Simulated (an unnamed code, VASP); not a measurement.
**Two plane-wave programs on TaS2**

Contents of INCAR:

```
ALGO = Normal
DIPOL = 0.5 0.5 0.622
EDIFF = 1E-6
ENCUT = 400
GGA = PS
GGA_COMPAT = False
IDIPOL = 3
ISIF = 2
ISMEAR = 0
IVDW = 12
LASPH = True
LCHARG = True
LDIPOL = True
LELF = True
LREAL = False
LVACPOTAV = True
LVHAR = True
LWAVE = False
NBANDS = 18
NELM = 120
NELMDL = -8
PREC = Accurate
SIGMA = 0.04
```

Contents of KPOINTS:

```
k-points
0
Gamma
  12 12 1
```

POSCAR

```
TaS2
1.0
    3.2572560037      0.0000000000      0.0000000000
   -1.6286280018      2.8208664458      0.0000000000
    0.0000000000      0.0000000000     24.6800000000
S Ta
2 1
Direct
    0.0000000000      0.0000000000      0.5588555532
    0.0000000000      0.0000000000      0.6858198608
    0.3333333333      0.6666666667      0.6219923221
```

Input for the unnamed code:

```yaml
crystal:
  lattice:
    - [3.2572560037, 0.0, 0.0]
    - [-1.6286280018, 2.8208664458, 0.0]
    - [0.0, 0.0, 24.68]
  atoms:
    - { symbol: S, position: [0.0, 0.0, 0.5588555532] }
    - { symbol: Ta, position: [0.3333333333, 0.6666666667, 0.6219923221] }
    - { symbol: S, position: [0.0, 0.0, 0.6858198608] }
basis:
  ecutwfc: 420
kpoints:
  mp_grid: { grid: [12, 12, 1] }
hamiltonian:
  xc: pbesol
  dispersion: d3bj
scf:
  occupations: { method: gaussian, width: 0.04 }
  n_extra_bands: 7
  max_iter: 160
output:
  forces: true
  eigenvalues: true
  write_density: true
  write_potential: true
  elf: true
  volumetric_format: npy
efield:
  axis: 3
  dipole_correction: true
```

Alike in both runs: task single point; functional PBEsol; dispersion D3(BJ); k mesh 12 × 12 × 1; occupations gaussian, width 0.04 eV; no spin polarisation.

|  | VASP | unnamed code |
| --- | --- | --- |
| version | VASP 6.6.1 | unnamed code |
| potentials or method | VASP PAW PBE potentials, release 64 (S, Ta_pv), cutoff 400 eV | scalar-relativistic, plane waves, PAW |
| valence electrons in the cell | 23 | 25 |

The unnamed code gave:

| Property | Result |
| --- | --- |
| gap on the k mesh at the Fermi level (eV) | none |
| rms of the force components (eV/Å) | 0.087 |

Problem. Estimate VASP's values.

Solution. gap on the k mesh at the Fermi level (eV): none; rms of the force components (eV/Å): 0.089.

VASP's potentials were made for PBE, not for PBEsol. A gap of «none» marks a metal or a gap that the smearing closes. VASP's potentials hold 23 valence electrons a cell and the unnamed code's 25, so a difference there can come from the potentials and not from the codes. The unnamed code's warnings: xc potential rough in thin density.

Neither program's run includes spin-orbit coupling.

How long it took:

- unnamed code: 4 s of wall time on 2 threads of an Intel Xeon Platinum 8375C (Ice Lake), started by `dft run input.yaml --threads 2 --pin off --max-ram 5120MiB --backend cpu --events-out ev --progress --plain --runs-dir out`.

Each time is that of a single run on a shared host, so it is rough. A run may also have computed things that aren't shown. The unnamed code was a development build.
